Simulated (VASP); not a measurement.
Wanted: the native input for a VASP 6.6.1 run.

| Quantity | Value |
| --- | --- |
| Task | single point |
| Functional | PBE |
| Potentials or basis | VASP PAW PBE potentials, release 64 (Zn, Sn_d, N) |
| Cutoff | 520 eV |
| k mesh | 8 × 8 × 12 |
| Occupations | gaussian, width 0.1 eV |
| Spin | no spin polarisation |
| Dipole correction | no |
| Further INCAR settings | ALGO = Normal; EDIFF = 1e-07; NBANDS = 42 |

The structure of Zn4SnN lies in POSCAR:

```
Zn4SnN
1.0
    2.7680634712     -6.1993723387      0.0000000000
    2.7680634712      6.1993723387      0.0000000000
    0.0000000000      0.0000000000      3.0097440235
Zn Sn N
4 1 1
Direct
    0.3883186596      0.6116813404      0.0000000000
    0.6116813404      0.3883186596      0.0000000000
    0.5000000000      0.0000000000      0.5000000000
    0.0000000000      0.5000000000      0.5000000000
    0.0000000000      0.0000000000      0.0000000000
    0.5000000000      0.5000000000      0.5000000000
```

The cell was generated, and may not be a known phase.

These files were run (other wordings do the same):

INCAR

```
SYSTEM = Zn4SnN
PREC = Accurate
ENCUT = 520
EDIFF = 1E-7
ISMEAR = 0
SIGMA = 0.1
LREAL = .FALSE.
LASPH = .TRUE.
NELM = 60
ALGO = Normal
ISIF = 2
LWAVE = .FALSE.
LCHARG = .FALSE.
GGA = PE
NBANDS = 42
```

KPOINTS

```
regular mesh
0
G
  8 8 12
  0 0 0
```

Potentials or basis: VASP PAW PBE potentials, release 64 (Zn, Sn_d, N).

The run is started by

```sh
$ cat potpaw_PBE.64/Zn/POTCAR potpaw_PBE.64/Sn_d/POTCAR potpaw_PBE.64/N/POTCAR > POTCAR
$ mpirun -np 1 vasp_std > vasp.out
```

Results of the run:

```yaml
Pressure: 0.3 GPa
Largest_force: 0.041 eV/Å
Band_gap_on_the_k_mesh: zero (an odd number of electrons rules out a gap without spin polarisation)
```

Caveat: spin-orbit coupling is left out, which moves the levels of the heavy elements.

It took 11 min on 1 thread of Intel(R) Xeon(R) Platinum 8259CL CPU @ 2.50GHz (Skylake/Cascade Lake) (shared host), peak memory 0.63 GiB.
